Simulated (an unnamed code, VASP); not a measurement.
One calculation of C, two programs

INCAR

```
ALGO = Normal ; EDIFF = 1E-7
ENCUT = 520 ; GGA = PE
ISIF = 2 ; ISMEAR = 0
LASPH = True ; LCHARG = False
LREAL = Auto ; LWAVE = False
NBANDS = 43 ; NELM = 60
PREC = Accurate ; SIGMA = 0.05
```

File KPOINTS:

```
k-points
0
Gamma
  6 6 6
```

The input POSCAR:

```
C
1.0
    3.5715485858      0.0000000000     -3.5715485858
    0.0000000000      3.5715485858     -3.5715485858
    3.5715485858      3.5715485858      0.0000000000
C
15
Direct
    0.2500000000      0.2500000000      0.2500000000
    0.2500000000      0.7500000000      0.7500000000
    0.2500000000      0.7500000000      0.2500000000
    0.7500000000      0.2500000000      0.7500000000
    0.7500000000      0.2500000000      0.2500000000
    0.7500000000      0.7500000000      0.7500000000
    0.7500000000      0.7500000000      0.2500000000
    0.1250000000      0.1250000000      0.1250000000
    0.1250000000      0.1250000000      0.6250000000
    0.1250000000      0.6250000000      0.1250000000
    0.0762360239      0.5312500000      0.6962569881
    0.6250000000      0.1250000000      0.1250000000
    0.6250000000      0.1250000000      0.6250000000
    0.6250000000      0.6250000000      0.1250000000
    0.6250000000      0.6250000000      0.6250000000
```

Input for the unnamed code:

```yaml
crystal:
  lattice:
    - [3.5715485858, 0.0, -3.5715485858]
    - [0.0, 3.5715485858, -3.5715485858]
    - [3.5715485858, 3.5715485858, 0.0]
  atoms:
    - { symbol: C, position: [0.25, 0.25, 0.25] }
    - { symbol: C, position: [0.25, 0.75, 0.75] }
    - { symbol: C, position: [0.25, 0.75, 0.25] }
    - { symbol: C, position: [0.75, 0.25, 0.75] }
    - { symbol: C, position: [0.75, 0.25, 0.25] }
    - { symbol: C, position: [0.75, 0.75, 0.75] }
    - { symbol: C, position: [0.75, 0.75, 0.25] }
    - { symbol: C, position: [0.125, 0.125, 0.125] }
    - { symbol: C, position: [0.125, 0.125, 0.625] }
    - { symbol: C, position: [0.125, 0.625, 0.125] }
    - { symbol: C, position: [0.0762360239, 0.53125, 0.6962569881] }
    - { symbol: C, position: [0.625, 0.125, 0.125] }
    - { symbol: C, position: [0.625, 0.125, 0.625] }
    - { symbol: C, position: [0.625, 0.625, 0.125] }
    - { symbol: C, position: [0.625, 0.625, 0.625] }
basis:
  ecutwfc: 420
kpoints:
  mp_grid: { grid: [6, 6, 6] }
hamiltonian:
  xc: pbe
  pseudopotentials: { kind: paw, paw: { folder: soft_1 } }
scf:
  occupations: { method: gaussian, width: 0.05 }
output:
  forces: true
  stress: true
  eigenvalues: true
  write_density: true
  write_potential: true
  elf: true
  volumetric_format: npy
```

Change from the starting cell: C vacancy; atom 11 moved 0.250 of the way to it and +0.350 Å across, host rigid.

Alike in both runs: task single point; functional PBE; k mesh 6 × 6 × 6; occupations gaussian, width 0.05 eV; no spin polarisation.

|  | VASP | unnamed code |
| --- | --- | --- |
| version | VASP 6.6.1 | unnamed code |
| potentials or method | VASP PAW PBE potentials, release 64 (C) | scalar-relativistic, plane waves, PAW |
| plane-wave cutoff (eV) | 520 | 420 |
| valence electrons in the cell | 60 | 60 |

The unnamed code gave:

- gap on the k mesh at the Fermi level (eV): none
- pressure (GPa): -6.0
- traceless stress, the component that is largest in VASP (GPa): -12.33
- rms of the force components (eV/Å): 1.790

**Question.** Estimate VASP's values.

**Answer.** gap on the k mesh at the Fermi level (eV): none; pressure (GPa): -5.1; traceless stress, the component that is largest in VASP (GPa): -12.34; rms of the force components (eV/Å): 1.789.

Atom by atom the forces differ by 0.013 eV/Å (rms over components). A gap of «none» marks a metal or a gap that the smearing closes. The functional is the same, so the differences come from potentials, cutoffs and numerics.

How long it took:

|  | unnamed code | VASP |
| --- | --- | --- |
| wall time | 6.6 s | not given |
| run on | 4 threads | 1 core |
| processor | Intel Xeon Platinum 8488C (Sapphire Rapids) | Intel Xeon 8259CL |
| launch command | `dft run input.yaml --threads 4 --pin off --max-ram 8192MiB --backend cpu --events-out ev --progress --plain --runs-dir out` | `mpirun -np 1 vasp_std > vasp.out` |

Each run was timed once on a shared host, so it is rough. A time includes anything else that the run computed. The unnamed code was a development build.
